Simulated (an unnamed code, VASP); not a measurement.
## Two plane-wave programs on SiC8

```xyz
9
Lattice="4.9313 0.0000 0.0000 -2.4657 4.2706 0.0000 0.0000 0.0000 17.4000" Properties=species:S:1:pos:R:3 pbc="T T T"
C     1.2328    0.7118    4.0000
C     0.0000    2.8471    4.0000
C     3.6985    0.7118    4.0000
C     2.4657    2.8471    4.0000
C     0.0000    1.4235    4.0000
C    -1.2328    3.5589    4.0000
C     2.4657    1.4235    4.0000
C     1.2328    3.5589    4.0000
Si    0.8219    1.4235    6.5000
```

Alike in both runs: task single point; functional PBE; dispersion D3(BJ); k mesh 6 × 6 × 1; occupations gaussian, width 0.1 eV; collinear spin.

```csv
,VASP,unnamed code
version,VASP 6.6.1,unnamed code
potentials or method,"VASP PAW PBE potentials, release 64 (C, Si)","scalar-relativistic, plane waves, PAW"
plane-wave cutoff (eV),520,420
valence electrons in the cell,36,36
```

The unnamed code gave:

* gap on the k mesh at the Fermi level (eV): none
* rms of the force components (eV/Å): 0.251
* net moment per atom (μB): 0.21
* size of the moment on the site where the two differ most (μB): 0.65
* work function, face that differs most (eV): 3.52

Question: Which values does VASP return?

Answer: gap on the k mesh at the Fermi level (eV): none; rms of the force components (eV/Å): 0.251; net moment per atom (μB): 0.21; size of the moment on the site where the two differ most (μB): 0.48; work function, face that differs most (eV): 3.52.

Site moments also hang on the region over which each program counts them. Atom by atom the forces differ by 0.001 eV/Å (rms over components). A gap of «none» marks a metal or a gap that the smearing closes. The unnamed code's warnings: structure snapped to symmetry.

Cost of the runs:

- unnamed code: 45 s of wall time on 1 thread of an Arm Neoverse V1, started by `dft run input.yaml --threads 1 --pin off --max-ram 3072MiB --backend cpu --events-out ev --progress --plain --runs-dir out`.

Each time is that of a single run on a shared host, so it is rough. A run may also have computed things that aren't shown. The unnamed code was a development build.
